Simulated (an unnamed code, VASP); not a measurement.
**One calculation of KCl, two programs**

Contents of INCAR:

```
ALGO = Normal
EDIFF = 1E-6
ENCUT = 500
GGA = CA
GGA_COMPAT = False
ISIF = 2
ISMEAR = 0
LASPH = True
LCHARG = False
LREAL = False
LWAVE = False
NBANDS = 15
NELM = 120
PREC = Accurate
SIGMA = 0.1
```

The input KPOINTS:

```
k-points
0
Gamma
  6 6 6
```

The input POSCAR:

```
KCl
1.0
    0.0000000000      3.1341000000      3.1341000000
    3.1341000000      0.0000000000      3.1341000000
    3.1341000000      3.1341000000      0.0000000000
K Cl
1 1
Direct
    0.0000000000      0.0000000000      0.0000000000
    0.5000000000      0.5000000000      0.5000000000
```

Input for the unnamed code:

```yaml
crystal:
  lattice:
    - [0.0, 3.1341, 3.1341]
    - [3.1341, 0.0, 3.1341]
    - [3.1341, 3.1341, 0.0]
  atoms:
    - { symbol: K, position: [0.0, 0.0, 0.0] }
    - { symbol: Cl, position: [0.5, 0.5, 0.5] }
basis:
  ecutwfc: 420
kpoints:
  mp_grid: { grid: [6, 6, 6] }
hamiltonian:
  xc: lda
  pseudopotentials: { kind: paw, paw: { folder: soft_1 } }
scf:
  occupations: { method: gaussian, width: 0.1 }
output:
  forces: true
  stress: true
  eigenvalues: true
```

Alike in both runs: task single point; functional LDA; k mesh 6 × 6 × 6; occupations gaussian, width 0.1 eV; no spin polarisation.

```csv
,VASP,unnamed code
version,VASP 6.6.1,unnamed code
potentials or method,"VASP PAW LDA potentials, release 64 (K_sv, Cl), cutoff 500 eV","scalar-relativistic, plane waves, PAW"
valence electrons in the cell,16,16
```

```csv
,VASP,unnamed code,unnamed code less VASP
gap on the k mesh at the Fermi level (eV),4.79,4.78,-0.002
least direct gap on the mesh (eV),4.79,4.78,-0.002
pressure (GPa),-1.8,-1.8,-0.03
```

LDA's correlation is that of Perdew and Zunger in VASP and of Perdew and Wang (1992) in the unnamed code.

How long it took:

|  | unnamed code | VASP |
| --- | --- | --- |
| wall time | 0.3 s | not given |
| run on | 4 threads | 1 core |
| processor | Intel Xeon 6975P-C (Granite Rapids) | Intel Xeon 8259CL |
| launch command | `dft run input.yaml --threads 4 --pin off --max-ram 10240MiB --backend cpu --events-out ev --progress --plain --runs-dir out` | `mpirun -np 1 vasp_std > vasp.out` |

Each time is that of a single run on a shared host, so it is rough. A time includes anything else that the run computed. The unnamed code was a development build. These times show the scale of the cost.
